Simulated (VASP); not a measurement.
Set up this calculation in VASP 6.6.1, as the native input.

- Task: single point
- Functional: PBEsol
- Potentials or basis: VASP PAW PBE potentials, release 64 (H, Si, Cl, Sb)
- Cutoff: 400 eV
- k mesh: 1 × 1 × 1
- Occupations: fermi-dirac, width 0.05 eV
- Spin: no spin polarisation
- Dipole correction: no
- Further INCAR settings: LREAL = Auto; ALGO = Normal; EDIFF = 1e-06; NBANDS = 79; NELMDL = -8

The structure of Si20SbH8Cl3 lies in POSCAR:

```
Si20SbH8Cl3
1.0
    7.6791800000      0.0000000000      0.0000000000
    0.0000000000      7.6791800000      0.0000000000
    0.0000000000      0.0000000000     19.2197350000
H Si Cl Sb
8 20 3 1
Direct
    0.4093926695      0.0000000000      0.0520298537
    0.0906086327      0.0000000000      0.0520298537
    0.9093939718      0.0000000000      0.0520298537
    0.5906099349      0.0000000000      0.0520298537
    0.4093926695      0.5000013022      0.0520298537
    0.0906086327      0.5000013022      0.0520298537
    0.9093939718      0.5000013022      0.0520298537
    0.5906099349      0.5000013022      0.0520298537
    0.2500006511      0.0000000000      0.0970616921
    0.7500019533      0.0000000000      0.0970616921
    0.2500006511      0.5000013022      0.0970616921
    0.7500019533      0.5000013022      0.0970616921
    0.2530608737      0.2330978047      0.1671146871
    0.7613833769      0.2588948299      0.1579210119
    0.2858117664      0.7713844447      0.1667348691
    0.7307551067      0.7637273771      0.1734571262
    0.0072012897      0.2430988725      0.2328075803
    0.4882813009      0.2347906938      0.2276566248
    0.0253672918      0.7724652893      0.2280728636
    0.4989334799      0.7614094213      0.2608568745
    0.0334540928      0.0013543113      0.3199263674
    0.5607890426      0.0110298235      0.3096504712
   -0.0760107199      0.5839165119      0.3262115737
    0.4490844074      0.4841402337      0.3166328776
    0.2392573165      0.1671011749      0.3948025298
    0.7889384023      0.0975625002      0.3746097436
    0.1823111322      0.4558559638      0.3878929652
    0.7090991486      0.3986623572      0.3752497108
    0.7464208418     -0.1230730364      0.4344752932
    0.2904476780      0.5023192580      0.4810836362
    0.7716579114      0.4917582346      0.4667025846
    0.4594631198      0.1204816139      0.4814790631
```

These files were run (other wordings do the same):

INCAR

```
  PREC = Accurate
  ENCUT = 400
  EDIFF = 1E-6
  ISMEAR = -1
  SIGMA = 0.05
  LREAL = Auto
  LASPH = True
  NELM = 120
  ALGO = Normal
  ISIF = 2
  LWAVE = False
  LCHARG = False
  GGA = PS
  NBANDS = 79
  GGA_COMPAT = False
  NELMDL = -8
```

KPOINTS

```
regular mesh
0
Gamma
  1 1 1
```

Potentials or basis: VASP PAW PBE potentials, release 64 (H, Si, Cl, Sb).

Command:

```bash
$ cat potpaw_PBE.64/H/POTCAR potpaw_PBE.64/Si/POTCAR potpaw_PBE.64/Cl/POTCAR potpaw_PBE.64/Sb/POTCAR > POTCAR
$ mpirun -np 1 vasp_gam > vasp.out
```

Results of the run:

```
Largest force : 3.031 eV/Å
```

Caveat: the k points lie up to 0.82 Å⁻¹ apart, too coarse for converged energies, forces and pressures; the atoms stand as in a frame of molecular dynamics; there is no dipole correction, which matters where the two faces differ; the PAW data sets were made with another functional, which shifts forces and pressure a little.

It took 4 min on 1 thread of Intel(R) Xeon(R) Processor (Emerald Rapids), on a shared host, peak memory 0.65 GiB.
